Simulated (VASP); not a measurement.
# CdF2 in VASP: notebook

CdF2 is run at these levels: LDA, PBE, r2SCAN; tasks: single point.

Everything below comes from runs of VASP 6.6.1. Logs are shortened: lines on timing, memory, paths and dates and some standing lists are left out, and cuts for length are marked.

### 1 The cell of the first run

The cell holds a slab with vacuum, 3 atoms: a = 3.504 Å, b = 3.504 Å, c = 28.255 Å, α = 90.00°, β = 90.00°, γ = 120.00°.

### 2 Single point, LDA

The input, INCAR:

```
PREC = Accurate
ENCUT = 520
EDIFF = 1E-6
ISMEAR = 0
SIGMA = 0.01
LREAL = False
LASPH = True
NELM = 100
ALGO = Normal
ISIF = 2
LWAVE = False
LCHARG = False
LDIPOL = True
IDIPOL = 3
DIPOL = 0.5 0.5 0.319
GGA = CA
NBANDS = 20
```

The input, KPOINTS:

```
regular mesh
0
Gamma
  12 12 1
```

The input, POSCAR:

```
CdF2
1.0
    3.5041806300      0.0000000000      0.0000000000
   -1.7520903150      3.0347094450      0.0000000000
    0.0000000000      0.0000000000     28.2548392816
Cd F
1 2
Direct
    0.0000000000      0.0000000000      0.3185295061
    0.3333333333      0.6666666667      0.3531646057
    0.6666666667      0.3333333333      0.2838944065
```

Potentials or basis: VASP PAW LDA potentials, release 64 (Cd, F).

The run is started by

```sh
cat potpaw_LDA.64/Cd/POTCAR potpaw_LDA.64/F/POTCAR > POTCAR
mpirun -np 1 vasp_std > vasp.out
```

OUTCAR:

```text
PREC = Accurate
   ENCUT = 520
   EDIFF = 1E-6
   ISMEAR = 0
   LREAL = False
   LASPH = True
   NELM = 100
   ISIF = 2
   GGA = CA

 ion  position               nearest neighbor table
   1  0.000  0.000  0.319-   2 2.25   3 2.25   2 2.25   3 2.25   3 2.25   2 2.25
   2  0.333  0.667  0.353-   1 2.25   1 2.25   1 2.25
   3  0.667  0.333  0.284-   1 2.25   1 2.25   1 2.25

  LATTYP: Found a hexagonal cell.
 ALAT       =     3.5041806300
 C/A-ratio  =     8.0631800312

  Lattice vectors:

 A1 = (   3.5041806300,   0.0000000000,   0.0000000000)
 A2 = (  -1.7520903150,   3.0347094450,   0.0000000000)
 A3 = (   0.0000000000,   0.0000000000,  28.2548392816)

Analysis of symmetry for initial positions (statically):
=====================================================================
 Subroutine PRICEL returns:
 Original cell was already a primitive cell.

 Routine SETGRP: Setting up the symmetry group for a
 hexagonal supercell.

 Subroutine GETGRP returns: Found 12 space group operations
 (whereof  6 operations were pure point group operations)
 out of a pool of 24 trial point group operations.

The static configuration has the point symmetry C_3v.
 The point group associated with its full space group is D_3d.

Analysis of symmetry for dynamics (positions and initial velocities):
=====================================================================
 Subroutine PRICEL returns:
 Original cell was already a primitive cell.

 Routine SETGRP: Setting up the symmetry group for a
 hexagonal supercell.

 Subroutine GETGRP returns: Found 12 space group operations
 (whereof  6 operations were pure point group operations)
 out of a pool of 24 trial point group operations.

The dynamic configuration has the point symmetry C_3v.
 The point group associated with its full space group is D_3d.

 Subroutine INISYM returns: Found 12 space group operations
 (whereof  6 operations are pure point group operations),
 and found     1 'primitive' translations

----------------------------------------------------------------------------------------

                                     Primitive cell

  volume of cell :     300.4668

  direct lattice vectors                    reciprocal lattice vectors
     3.504180630  0.000000000  0.000000000     0.285373417  0.164760419  0.000000000
    -1.752090315  3.034709445  0.000000000     0.000000000  0.329520838  0.000000000
     0.000000000  0.000000000 28.254839282     0.000000000  0.000000000  0.035392167

  length of vectors
     3.504180630  3.504180630 28.254839282     0.329520838  0.329520838  0.035392167

  position of ions in fractional coordinates (direct lattice)
     0.000000000  0.000000000  0.318529506
     0.333333333  0.666666667  0.353164606
     0.666666667  0.333333333  0.283894406

  ion indices of the primitive-cell ions
   primitive index   ion index
                 1           1
                 2           2
                 3           3

----------------------------------------------------------------------------------------

 KPOINTS: regular mesh

Automatic generation of k-mesh.
 Grid dimensions read from file:
 generate k-points for:   12   12    1

 Generating k-lattice:

  Cartesian coordinates                     Fractional coordinates (reciprocal lattice)
     0.023781118  0.013730035  0.000000000     0.083333333  0.000000000  0.000000000
     0.000000000  0.027460070  0.000000000     0.000000000  0.083333333  0.000000000
     0.000000000  0.000000000  0.035392167     0.000000000  0.000000000  1.000000000

  Length of vectors
     0.027460070  0.027460070  0.035392167

  Shift w.r.t. Gamma in fractional coordinates (k-lattice)
     0.000000000  0.000000000  0.000000000

 Subroutine IBZKPT returns following result:
 ===========================================

 Found     19 irreducible k-points:

 Following reciprocal coordinates:
            Coordinates               Weight
  0.000000  0.000000  0.000000      1.000000
  0.083333  0.000000  0.000000      6.000000
  0.166667  0.000000  0.000000      6.000000
  0.250000  0.000000  0.000000      6.000000
  0.333333 -0.000000  0.000000      6.000000
  0.416667  0.000000  0.000000      6.000000
[... 11 lines left out ...]
  0.333333  0.250000  0.000000     12.000000
  0.333333  0.333333  0.000000      2.000000
   k-points           NKPTS =     19   k-points in BZ     NKDIM =     19   number of bands    NBANDS=     20
   number of dos      NEDOS =    301   number of ions     NIONS =      3
   total plane-waves  NPLWV = 164640
   dimension x,y,z NGX =    28 NGY =   28 NGZ =  210
   dimension x,y,z NGXF=    56 NGYF=   56 NGZF=  420
   ions per type =               1   2
   NGX,Y,Z   is equivalent  to a cutoff of  13.28, 13.28, 12.36 a.u.
   NGXF,Y,Z  is equivalent  to a cutoff of  26.57, 26.57, 24.71 a.u.
 SYSTEM =  unknown system
   PREC   = accura    normal or accurate (medium, high low for compatibility)
   ISTART =      0    job   : 0-new  1-cont  2-samecut
   ICHARG =      2    charge: 1-file 2-atom 10-const
   ISPIN  =      1    spin polarized calculation?
   LNONCOLLINEAR =      F non collinear calculations
   LSORBIT =      F    spin-orbit coupling
   LASPH  =      T    aspherical Exc in radial PAW
   ENCUT  =  520.0 eV  38.22 Ry    6.18 a.u.   6.52  6.52 52.54*2*pi/ulx,y,z
   NELM   =    100;   NELMIN=  2; NELMDL= -5     # of ELM steps
   EDIFF  = 0.1E-05   stopping-criterion for ELM
   LREAL  =      F    real-space projection
   EDIFFG = 0.1E-04   stopping-criterion for IOM
   NSW    =      0    number of steps for IOM
   IBRION =     -1    ionic relax: 0-MD 1-quasi-New 2-CG
   NFREE  =      0    steps in history (QN), initial steepest desc. (CG)
   ISIF   =      2    stress and relaxation
   ISYM   =      2    0-nonsym 1-usesym 2-fastsym
   POTIM  = 0.5000    time-step for ionic-motion
   TEBEG  =    0.0;   TEEND  =   0.0 temperature during run
   PSTRESS=    0.0 pullay stress
   NELECT =      26.0000    total number of electrons
   NUPDOWN=      -1.0000    fix difference up-down
   EMIN   =  10.00;   EMAX   =-10.00  energy-range for DOS
   EFERMI =   0.00;   METHOD = LEGACY
   ISMEAR =     0;   SIGMA  =   0.01  broadening in eV -4-tet -1-fermi 0-gaus
   EFERMI_NEDOS =   21; number of points for ismear=-14 and -15
   IALGO  =     38    algorithm
   IMIX   =      4    mixing-type and parameters
     AMIX     =   0.40;   BMIX     =  1.00
     AMIX_MAG =   1.60;   BMIX_MAG =  1.00
  volume/ion in A,a.u.               =     100.16       675.88
  Fermi-wavevector in a.u.,A,eV,Ry     =   0.724103  1.368357  7.133881  0.524325
  Thomas-Fermi vector in A             =   1.814488
   LORBIT       =      0    0 simple, 1 ext, 2 COOP (PROOUT), +10 PAW based schemes
   GGA     = CA    functional components
   LHFCALC =     F    Hartree Fock is set to
   AEXX    =    0.0000 exact exchange contribution
   IVDW    =     0    specifies the selected vdW correction
   LEPSILON=     F    determine dielectric tensor
   LRPA    =     F    only Hartree local field effects (RPA)
 non-spin polarized calculation
 Gauss-broadening in eV      SIGMA  =   0.01
  energy-cutoff  :      520.00
  volume of cell :      300.47
 maximum number of plane-waves:      8205
 NGX is ok and might be reduce to    28
   NGX = 13   NGY = 13   NGZ =105

 dipolmoment           0.000000      0.000000      0.000002 electrons x Angstroem

 number of electron      25.9999990 magnetization

 dipolmoment           0.000000      0.000000     -0.000006 electrons x Angstroem

 Free energy of the ion-electron system (eV)
  ---------------------------------------------------
  ext. energy  EPLUGINS =         0.00000000
  ---------------------------------------------------
  free energy    TOTEN  =       -12.20196184 eV

  energy without entropy =      -12.20196184  energy(sigma->0) =      -12.20196184

 E-fermi :  -7.9693     XC(G=0):  -1.8370

 val. band max:       -8.0593720397   @ k =   0.0000   0.0000   0.0000
 cond. band min:      -4.3341144373   @ k =   0.0000   0.0000   0.0000
 fundamental gap:      3.7252576024
 Fermi energy:        -7.9693385885

 k-point     1 :       0.0000    0.0000    0.0000
  band No.  band energies     occupation
      1     -28.1146      2.00000
      2     -27.5565      2.00000
      3     -13.6887      2.00000
      4     -13.6887      2.00000
      5     -13.1798      2.00000
      6     -12.4995      2.00000
[... 12 lines left out ...]
     19       1.7049      0.00000
     20       1.9398      0.00000

 k-point     2 :       0.0833    0.0000    0.0000
  band No.  band energies     occupation
      1     -28.0969      2.00000
      2     -27.5649      2.00000
      3     -13.6524      2.00000
      4     -13.6435      2.00000
      5     -13.1484      2.00000
      6     -12.5285      2.00000
[... 12 lines left out ...]
     19       1.8240      0.00000
     20       2.0464      0.00000

 k-point     3 :       0.1667    0.0000    0.0000
  band No.  band energies     occupation
      1     -28.0478      2.00000
      2     -27.5885      2.00000
      3     -13.5544      2.00000
      4     -13.5150      2.00000
      5     -13.0647      2.00000
      6     -12.6037      2.00000
[... 12 lines left out ...]
     19       2.1781      0.00000
     20       2.3640      0.00000

 k-point     4 :       0.2500    0.0000    0.0000
  band No.  band energies     occupation
      1     -27.9776      2.00000
      2     -27.6232      2.00000
      3     -13.4294      2.00000
      4     -13.3438      2.00000
      5     -12.9588      2.00000
      6     -12.6688      2.00000
[... 314 lines left out ...]
 k-point    18 :       0.3333    0.2500    0.0000
  band No.  band energies     occupation
      1     -27.7776      2.00000
      2     -27.7341      2.00000
      3     -13.1356      2.00000
      4     -13.0478      2.00000
      5     -12.6515      2.00000
      6     -12.5775      2.00000
[... 12 lines left out ...]
     19       4.9347      0.00000
     20       5.1670      0.00000

 k-point    19 :       0.3333    0.3333    0.0000
  band No.  band energies     occupation
      1     -27.7532      2.00000
      2     -27.7532      2.00000
      3     -13.0505      2.00000
      4     -13.0505      2.00000
      5     -12.5848      2.00000
      6     -12.5848      2.00000
[... 12 lines left out ...]
     19       5.3950      0.00000
     20       5.6720      0.00000

------------------------ aborting loop because EDIFF is reached ----------------------------------------

 vacuum level on the upper side and lower side of the slab       (xc-potential included)        -0.155        -0.155

  FORCE on cell =-STRESS in cart. coord.  units (eV):
  Direction    XX          YY          ZZ          XY          YZ          ZX
  --------------------------------------------------------------------------------------
  -------------------------------------------------------------------------------------
  Total       -1.1509270     -1.1509270     -0.5194618      0.0000000      0.0000000     -0.0000000
  in kB       -6.1370818     -6.1370818     -2.7699232      0.0000000      0.0000000     -0.0000000
  external PRESSURE =      -5.0146956 kB  Pullay stress =       0.0000000 kB

 VOLUME and BASIS-vectors are now :
 -----------------------------------------------------------------------------
  energy-cutoff  :      520.00
  volume of cell :      300.47
      direct lattice vectors                 reciprocal lattice vectors
     3.504180630  0.000000000  0.000000000     0.285373417  0.164760419  0.000000000
    -1.752090315  3.034709445  0.000000000     0.000000000  0.329520838  0.000000000
     0.000000000  0.000000000 28.254839282     0.000000000  0.000000000  0.035392167

 POSITION                                       TOTAL-FORCE (eV/Angst)
 -----------------------------------------------------------------------------------
      0.00000      0.00000      9.00000        -0.000000      0.000000      0.000000
     -0.00000      2.02314      9.97861         0.000000     -0.000000     -0.222654
      1.75209      1.01157      8.02139        -0.000000      0.000000      0.222654
 -----------------------------------------------------------------------------------
    total drift:                                0.000000      0.000000     -0.000462

  FREE ENERGIE OF THE ION-ELECTRON SYSTEM (eV)
  ---------------------------------------------------
  free  energy   TOTEN  =       -12.2019618391 eV

  energy  without entropy=      -12.2019618391  energy(sigma->0) =      -12.20196184

 vacuum level on the upper side and lower side of the slab         0.802         0.802
```

Wall time 3.6 min (1 thread of Oxide Virtual Turin-like, shared host); peak memory 0.34 GiB.

Results:

| Quantity | Value |
| --- | --- |
| Free energy | -12.2020 eV |
| Largest force | 0.223 eV/Å |
| Band gap on the k mesh | 3.73 eV |

Forces in eV/Å, atoms in the order of the input:
```
Cd   0.000  0.000  0.000
F    0.000  0.000 -0.223
F    0.000  0.000  0.223
```

### 3 Single point, PBE

This run uses another cell than the first one.

The input, INCAR:

```
SYSTEM = CdF2
ALGO = Normal
DIPOL = 0.5 0.5 0.319
EDIFF = 1E-6
ENCUT = 520
GGA = PE
IDIPOL = 3
ISIF = 2
ISMEAR = -1
LASPH = .TRUE.
LCHARG = .FALSE.
LDIPOL = .TRUE.
LREAL = .FALSE.
LWAVE = .FALSE.
NBANDS = 20
NELM = 60
PREC = Accurate
SIGMA = 0.02
```

The input, KPOINTS:

```
k-points
0
G
  12 12 1
  0 0 0
```

The input, POSCAR:

```
CdF2
1.0
    3.5525346341      0.0000000000      0.0000000000
   -1.7762673170      3.0765852409      0.0000000000
    0.0000000000      0.0000000000     28.2548392816
Cd F
1 2
Direct
    0.0000000000      0.0000000000      0.3185295061
    0.3333333333      0.6666666667      0.3537353784
    0.6666666667      0.3333333333      0.2833236337
```

Potentials or basis: VASP PAW PBE potentials, release 64 (Cd, F).

The run is started by

```sh
cat potpaw_PBE.64/Cd/POTCAR potpaw_PBE.64/F/POTCAR > POTCAR
mpirun -np 1 vasp_std > vasp.out
```

OUTCAR:

```text
SYSTEM = CdF2
   EDIFF = 1E-6
   ENCUT = 520
   GGA = PE
   ISIF = 2
   ISMEAR = -1
   LASPH = .TRUE.
   LREAL = .FALSE.
   NELM = 60
   PREC = Accurate

 ion  position               nearest neighbor table
   1  0.000  0.000  0.319-   2 2.28   2 2.28   2 2.28   3 2.28   3 2.28   3 2.28
   2  0.333  0.667  0.354-   1 2.28   1 2.28   1 2.28
   3  0.667  0.333  0.283-   1 2.28   1 2.28   1 2.28

  LATTYP: Found a hexagonal cell.
 ALAT       =     3.5525346341
 C/A-ratio  =     7.9534310547

  Lattice vectors:

 A1 = (   3.5525346341,   0.0000000000,   0.0000000000)
 A2 = (  -1.7762673170,   3.0765852409,   0.0000000000)
 A3 = (   0.0000000000,   0.0000000000,  28.2548392816)

Analysis of symmetry for initial positions (statically):
=====================================================================
 Subroutine PRICEL returns:
 Original cell was already a primitive cell.

 Routine SETGRP: Setting up the symmetry group for a
 hexagonal supercell.

 Subroutine GETGRP returns: Found 12 space group operations
 (whereof  6 operations were pure point group operations)
 out of a pool of 24 trial point group operations.

The static configuration has the point symmetry C_3v.
 The point group associated with its full space group is D_3d.

Analysis of symmetry for dynamics (positions and initial velocities):
=====================================================================
 Subroutine PRICEL returns:
 Original cell was already a primitive cell.

 Routine SETGRP: Setting up the symmetry group for a
 hexagonal supercell.

 Subroutine GETGRP returns: Found 12 space group operations
 (whereof  6 operations were pure point group operations)
 out of a pool of 24 trial point group operations.

The dynamic configuration has the point symmetry C_3v.
 The point group associated with its full space group is D_3d.

[... 115 lines left out ...]
  volume/ion in A,a.u.               =     102.94       694.66
  Fermi-wavevector in a.u.,A,eV,Ry     =   0.717518  1.355912  7.004708  0.514832
  Thomas-Fermi vector in A             =   1.806218
   LORBIT       =      0    0 simple, 1 ext, 2 COOP (PROOUT), +10 PAW based schemes
   GGA     = PE    functional components
   LHFCALC =     F    Hartree Fock is set to
   AEXX    =    0.0000 exact exchange contribution
   IVDW    =     0    specifies the selected vdW correction
   LEPSILON=     F    determine dielectric tensor
   LRPA    =     F    only Hartree local field effects (RPA)
 non-spin polarized calculation
  energy-cutoff  :      520.00
  volume of cell :      308.82
 maximum number of plane-waves:      8409
 NGX is ok and might be reduce to    28
   NGX = 13   NGY = 13   NGZ =105

 dipolmoment           0.000000      0.000000      0.000000 electrons x Angstroem

 number of electron      25.9999998 magnetization

 dipolmoment           0.000000      0.000000     -0.000007 electrons x Angstroem

 Free energy of the ion-electron system (eV)
  ---------------------------------------------------
  ext. energy  EPLUGINS =         0.00000000
  ---------------------------------------------------
  free energy    TOTEN  =       -10.67594310 eV

  energy without entropy =      -10.67594310  energy(sigma->0) =      -10.67594310

 E-fermi :  -7.4054     XC(G=0):  -1.7500

 val. band max:       -7.8592670300   @ k =   0.0000   0.0000   0.0000
 cond. band min:      -4.0166701319   @ k =   0.0000   0.0000   0.0000
 fundamental gap:      3.8425968981
 Fermi energy:        -7.4053605282

 k-point     1 :       0.0000    0.0000    0.0000
  band No.  band energies     occupation
      1     -28.0225      2.00000
      2     -27.5639      2.00000
      3     -13.2914      2.00000
      4     -13.2914      2.00000
      5     -12.8745      2.00000
      6     -12.3225      2.00000
[... 426 lines left out ...]
     19       5.3609      0.00000
     20       5.5679      0.00000

------------------------ aborting loop because EDIFF is reached ----------------------------------------

 vacuum level on the upper side and lower side of the slab       (xc-potential included)        -0.180        -0.180

  FORCE on cell =-STRESS in cart. coord.  units (eV):
  Direction    XX          YY          ZZ          XY          YZ          ZX
  --------------------------------------------------------------------------------------
  -------------------------------------------------------------------------------------
  Total        0.2645405      0.2645405      0.0445305      0.0000000      0.0000000     -0.0000000
  in kB        1.3724691      1.3724691      0.2310296      0.0000000      0.0000000     -0.0000000
  external PRESSURE =       0.9919893 kB  Pullay stress =       0.0000000 kB

 VOLUME and BASIS-vectors are now :
 -----------------------------------------------------------------------------
  energy-cutoff  :      520.00
  volume of cell :      308.82
      direct lattice vectors                 reciprocal lattice vectors
     3.552534634  0.000000000  0.000000000     0.281489163  0.162517844  0.000000000
    -1.776267317  3.076585241  0.000000000     0.000000000  0.325035688  0.000000000
     0.000000000  0.000000000 28.254839282     0.000000000  0.000000000  0.035392167

 POSITION                                       TOTAL-FORCE (eV/Angst)
 -----------------------------------------------------------------------------------
      0.00000      0.00000      9.00000         0.000000      0.000000      0.000000
     -0.00000      2.05106      9.99474        -0.000000      0.000000      0.066419
      1.77627      1.02553      8.00526         0.000000     -0.000000     -0.066419
 -----------------------------------------------------------------------------------
    total drift:                                0.000000     -0.000000     -0.000070

  FREE ENERGIE OF THE ION-ELECTRON SYSTEM (eV)
  ---------------------------------------------------
  free  energy   TOTEN  =       -10.6759431037 eV

  energy  without entropy=      -10.6759431036  energy(sigma->0) =      -10.67594310

 vacuum level on the upper side and lower side of the slab         0.761         0.760
```

It took 2.7 min on 1 thread of Oxide Virtual Turin-like, shared host; peak memory 0.42 GiB.

What came out:

| Quantity | Value |
| --- | --- |
| Free energy | -10.6759 eV |
| Largest force | 0.066 eV/Å |
| Band gap on the k mesh | 3.84 eV |

Forces in eV/Å, atoms in the order of the input:
```
Cd   0.000  0.000  0.000
F    0.000  0.000  0.066
F    0.000  0.000 -0.066
```

(Continued in part 2 of 2.)
